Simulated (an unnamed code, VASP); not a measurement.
## Ti3Sb2Se3 in VASP and in the unnamed code

```
Ti Sb Se
1.0
     4.80430    0.00000    0.00000
     0.00000    3.76127    0.00000
     0.00000    0.00000    9.22626
Ti Sb Se
3 2 3
Direct
  0.50000 0.00000 0.50000
  0.00000 0.50000 0.00000
  0.00000 0.50000 0.50000
  0.00000 0.00000 0.73760
  0.00000 0.00000 0.26240
  0.50000 0.50000 0.68176
  0.50000 0.50000 0.31824
  0.50000 0.00000 0.00000
```

Change from the starting cell: species swapped into the Ca2Tl3Pb3 type (Pmmm, No. 47).

Alike in both runs: functional PBE; k mesh 3 × 3 × 2; occupations gaussian, width 0.15 eV; collinear spin.

The unnamed code relaxed the structure, and its values are those at the end. VASP's run is a single point on that final structure, the one shown.

```csv
,VASP,unnamed code
version,VASP 6.6.1,unnamed code
potentials or method,"VASP PAW PBE potentials, release 64 (Ti_sv, Sb, Se)","scalar-relativistic, plane waves, PAW"
plane-wave cutoff (eV),500,420
valence electrons in the cell,64,114
```

The unnamed code gave:

* gap on the k mesh at the Fermi level (eV): none
* pressure (GPa): 0.1
* rms of the force components (eV/Å): 0.017
* net moment per atom (μB): 0.16
* size of the moment on the site where the two differ most (μB): 1.20

Estimate VASP's values.

gap on the k mesh at the Fermi level (eV): none; pressure (GPa): -0.5; rms of the force components (eV/Å): 0.058; net moment per atom (μB): 0.00; size of the moment on the site where the two differ most (μB): 0.00.

The net moments are unlike, so the other rows may belong to different states. Site moments also hang on the region over which each program counts them. A gap of «none» marks a metal or a gap that the smearing closes. VASP's potentials hold 64 valence electrons a cell and the unnamed code's 114, so a difference there can come from the potentials and not from the codes.

The k mesh is coarse, so the values compare programs but aren't converged. Spin-orbit coupling is off throughout.

Cost of the runs:

- unnamed code: 284 s of wall time on 1 thread of an Intel Xeon at 2.7 GHz, started by `dft run input.yaml --threads 1 --pin off --max-ram 2560MiB --backend cpu --events-out ev --progress --plain --runs-dir out`.

Each run was timed once on a host shared with other jobs, which can slow it. The unnamed code's time covers its whole relaxation, of 10 steps. The unnamed code was a development build.
